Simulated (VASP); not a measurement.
## WS2: single point with PBE

Crystal: WS2.

```xyz
3
Lattice="1.4712 0.8494 5.7016 -1.4712 0.8494 5.7016 0.0000 -1.6988 5.7016" Properties=species:S:1:pos:R:3 pbc="T T T"
W     0.0000    0.0000    0.0756
S     0.0000    0.0000    4.2368
S     0.0000    0.0000    7.1669
```

| Property | Result |
| --- | --- |
| Program | VASP 6.6.1 |
| Task | single point |
| Functional | PBE |
| Potentials or basis | VASP PAW PBE potentials, release 64 (W_sv, S) |
| Cutoff | 500 eV |
| k mesh | 1 × 1 × 1, shifted |
| Occupations | gaussian, width 0.01 eV |
| Spin | no spin polarisation |

```json
{
 "Pressure": "101.9 GPa",
 "Largest force": "4.328 eV/Å",
 "Band gap on the k mesh": "1.76 eV"
}
```

Forces on the atoms (eV/Å):
```
W    0.000  0.000 -3.133
S    0.000  0.000  4.328
S    0.000  0.000 -1.195
```

Stress tensor (GPa, compression positive):
```
126.93   0.00   0.00
  0.00 126.93   0.00
  0.00   0.00  51.90
```

Levels at points of the mesh, in eV from the valence-band top:
```
           k point  band 10  band 11  band 12  band 13  band 14  band 15  band 16  band 17
(0.50, 0.50, 0.50)    -4.54    -2.93    -2.93     0.00     1.76     1.76     2.68     2.68
```

Wall time 7 s on 1 thread of Intel(R) Xeon(R) 6975P-C (Granite Rapids) (shared host), peak memory 0.3 GiB.

Caveat: the k points lie up to 2.49 Å⁻¹ apart; spin-orbit coupling is left out, which moves the levels of the heavy elements; forces of over 1 eV/Å act on the atoms, so gaps and moduli don't describe the material at rest. Expect the measured gap to be larger: semilocal functionals such as PBE lack the derivative discontinuity.
